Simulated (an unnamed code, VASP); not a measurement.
One calculation of SnO, two programs

INCAR

```
ALGO = Normal
EDIFF = 1E-6
ENCUT = 520
GGA = PS
ISIF = 2
ISMEAR = 0
LASPH = T
LCHARG = F
LREAL = F
LWAVE = F
NBANDS = 28
NELM = 60
PREC = Accurate
SIGMA = 0.15
```

KPOINTS

```
k-points
0
Gamma
  12 12 10
```

POSCAR

```
SnO
1.0
    3.6780785545      0.0000000000      0.0000000000
    0.0000000000      3.6780785545      0.0000000000
    0.0000000000      0.0000000000      4.8789712025
Sn O
2 2
Direct
    0.0000000000      0.5000000000      0.2425296443
    0.5000000000      0.0000000000      0.7574703557
    0.0000000000      0.0000000000      0.0000000000
    0.5000000000      0.5000000000      0.0000000000
```

Input for the unnamed code:

```yaml
crystal:
  lattice:
    - [3.6780785545, 0.0, 0.0]
    - [0.0, 3.6780785545, 0.0]
    - [0.0, 0.0, 4.8789712025]
  atoms:
    - { symbol: Sn, position: [0.0, 0.5, 0.2425296443] }
    - { symbol: Sn, position: [0.5, 0.0, 0.7574703557] }
    - { symbol: O, position: [0.0, 0.0, 0.0] }
    - { symbol: O, position: [0.5, 0.5, 0.0] }
basis:
  ecutwfc: 520.0
kpoints:
  mp_grid: { grid: [12, 12, 10] }
hamiltonian:
  xc: pbesol
scf:
  occupations: { method: gaussian, width: 0.15 }
output:
  forces: true
  stress: true
  eigenvalues: true
```

Alike in both runs: task single point; functional PBEsol; k mesh 12 × 12 × 10; occupations gaussian, width 0.15 eV; no spin polarisation.

|  | VASP | unnamed code |
| --- | --- | --- |
| version | VASP 6.6.1 | unnamed code |
| potentials or method | VASP PAW PBE potentials, release 64 (Sn_d, O) | scalar-relativistic, plane waves, PAW |
| plane-wave cutoff (eV) | 520 | 520 |
| valence electrons in the cell | 40 | 40 |

The unnamed code gave:

| Property | Result |
| --- | --- |
| gap on the k mesh at the Fermi level (eV) | none |
| pressure (GPa) | 5.3 |
| traceless stress, the component that is largest in VASP (GPa) | -4.06 |
| rms of the force components (eV/Å) | 0.131 |

Question: What did VASP give for the same quantities?

Answer: gap on the k mesh at the Fermi level (eV): none; pressure (GPa): 5.6; traceless stress, the component that is largest in VASP (GPa): -4.03; rms of the force components (eV/Å): 0.173.

VASP's potentials were made for PBE, not for PBEsol. Atom by atom the forces differ by 0.042 eV/Å (rms over components). A gap of «none» marks a metal or a gap that the smearing closes. With one functional, cell and mesh, what is left measures potentials, basis and numerics.

Run times:

- unnamed code: 18 s of wall time on 1 thread of an Intel Xeon Platinum 8259CL (Skylake/Cascade Lake), started by `dft run input.yaml --threads 1 --pin off --max-ram 2048MiB --backend cpu --events-out ev --progress --plain --runs-dir out`.

Each time is that of a single run on a host shared with other jobs, which can slow it. A time includes anything else that the run computed. The unnamed code was a development build.
